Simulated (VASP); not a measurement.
Input of a VASP 6.6.1 run:

The input INCAR:

```
SYSTEM = BaTiO3
PREC = Accurate ; ENCUT = 600
EDIFF = 1E-7 ; ISMEAR = 0
SIGMA = 0.02 ; LREAL = .FALSE.
LASPH = .TRUE. ; NELM = 120
ALGO = Normal ; ISIF = 3
LWAVE = .FALSE. ; LCHARG = .FALSE.
GGA = CA ; IBRION = 2
NSW = 70 ; EDIFFG = -0.005
GGA_COMPAT = .FALSE. ; NELMIN = 4
```

File KPOINTS:

```
Automatic mesh
0
G
  8 8 8
  0 0 0
```

POSCAR

```
BaTiO3
1.0
    4.0192481773      0.0000000000      0.0000000000
    0.0000000000      4.0192481773      0.0000000000
    0.0000000000      0.0000000000      4.0192481773
Ba Ti O
1 1 3
Direct
    0.5000000000      0.5000000000      0.5000000000
    0.0000000000      0.0000000000      0.0000000000
    0.5000000000      0.0000000000      0.0000000000
    0.0000000000      0.5000000000      0.0000000000
    0.0000000000      0.0000000000      0.5000000000
```

Potentials or basis: VASP PAW LDA potentials, release 64 (Ba_sv, Ti_sv, O).

Run with:

```console
$ cat potpaw_LDA.64/Ba_sv/POTCAR potpaw_LDA.64/Ti_sv/POTCAR potpaw_LDA.64/O/POTCAR > POTCAR
$ mpirun -np 1 vasp_std > vasp.out
```

Q: What does it give for the band gap on the k mesh?

A: 1.73 eV (least direct gap 1.83 eV).

Q: Estimate the relaxed volume.

A: 12.32 Å³/atom.

Q: Predict the space group after relaxing (to 0.1 Å).

A: Pm-3m (No. 221).

Q: Predict the relaxed cell.

A: a = 3.950 Å, b = 3.950 Å, c = 3.950 Å, α = 90.00°, β = 90.00°, γ = 90.00°.

The path:
| step | energy change (eV) | largest force (eV/Å) | pressure (GPa) | volume (Å³) |
| --- | --- | --- | --- | --- |
| 1 | 0.0000 | 0.0000 | -9.01 | 64.93 |
| 2 | 0.0210 | 0.0000 | 12.12 | 58.31 |
| 3 | -0.0978 | 0.0000 | -0.11 | 61.65 |
| 4 | -0.0978 | 0.0000 | 0.09 | 61.58 |
| 5 | -0.0978 | 0.0000 | -0.08 | 61.64 |
| 6 | -0.0978 | 0.0000 | 0.00 | 61.61 |

Caveat: spin-orbit coupling is left out, which moves the levels of the heavy elements. Zero-point motion and thermal expansion aren't in these numbers.

Timing: the LDA cell relaxation behind this (5 atoms in its input) took 3.2 min of wall time on one MPI rank of Intel Xeon 8481C. The host was shared with other jobs, which can slow a run.
